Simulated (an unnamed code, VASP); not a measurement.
# Two plane-wave programs on Ru

The input INCAR:

```
ALGO = Normal
EDIFF = 1E-7
EDIFFG = -0.04
ENCUT = 600
GGA = PS
IBRION = 2
ISIF = 3
ISMEAR = 0
LASPH = True
LCHARG = False
LREAL = False
LWAVE = False
NELM = 100
NSW = 90
PREC = Accurate
SIGMA = 0.1
```

Contents of KPOINTS:

```
k-points
0
Gamma
  6 6 4
```

The input POSCAR:

```
Ru
1.0
    3.3793162485      0.0000000000      0.0000000000
   -1.6896581242      2.9265737186      0.0000000000
    0.0000000000      0.0000000000      5.5758718100
Ru
4
Direct
    0.3333333333      0.6666666667      0.4375000000
    0.6666666667      0.3333333333      0.9375000000
    0.6666666667      0.3333333333      0.5625000000
    0.3333333333      0.6666666667      0.0625000000
```

Input for the unnamed code:

```yaml
crystal:
  lattice:
    - [3.3793162485, 0.0, 0.0]
    - [-1.6896581242, 2.9265737186, 0.0]
    - [0.0, 0.0, 5.57587181]
  atoms:
    - { symbol: Ru, position: [0.3333333333, 0.6666666667, 0.4375] }
    - { symbol: Ru, position: [0.6666666667, 0.3333333333, 0.9375] }
    - { symbol: Ru, position: [0.6666666667, 0.3333333333, 0.5625] }
    - { symbol: Ru, position: [0.3333333333, 0.6666666667, 0.0625] }
basis:
  ecutwfc: 420
kpoints:
  mp_grid: { grid: [6, 6, 4] }
hamiltonian:
  xc: pbesol
scf:
  occupations: { method: gaussian, width: 0.1 }
  lower_state_search: "off"
output:
  forces: true
  stress: true
  eigenvalues: true
relax:
  adjacent_minimum: "off"
  f_tol: 0.04
  max_steps: 70
  cell: { stress_tol: 0.4 }
```

Alike in both runs: task relaxation of cell and atoms; functional PBEsol; k mesh 6 × 6 × 4; occupations gaussian, width 0.1 eV; no spin polarisation.

```csv
,VASP,unnamed code
version,VASP 6.6.1,unnamed code
potentials or method,"VASP PAW PBE potentials, release 64 (Ru_pv), cutoff 600 eV","scalar-relativistic, plane waves, PAW"
valence electrons in the cell,56,64
```

```csv
,VASP,unnamed code,unnamed code less VASP
"gap on the k mesh at the Fermi level, each at its own relaxed structure (eV)",none,none,-
relaxed volume (Å³/atom),19.03,19.03,+0.001
relaxed cell length with the largest relative difference (Å),5.514,5.530,+0.0158
```

VASP's potentials were made for PBE, not for PBEsol. A gap of «none» marks a metal or a gap that the smearing closes. VASP's potentials hold 56 valence electrons a cell and the unnamed code's 64, so a difference there can come from the potentials and not from the codes.

Noted on VASP's run: the volume moved by over 15 %.
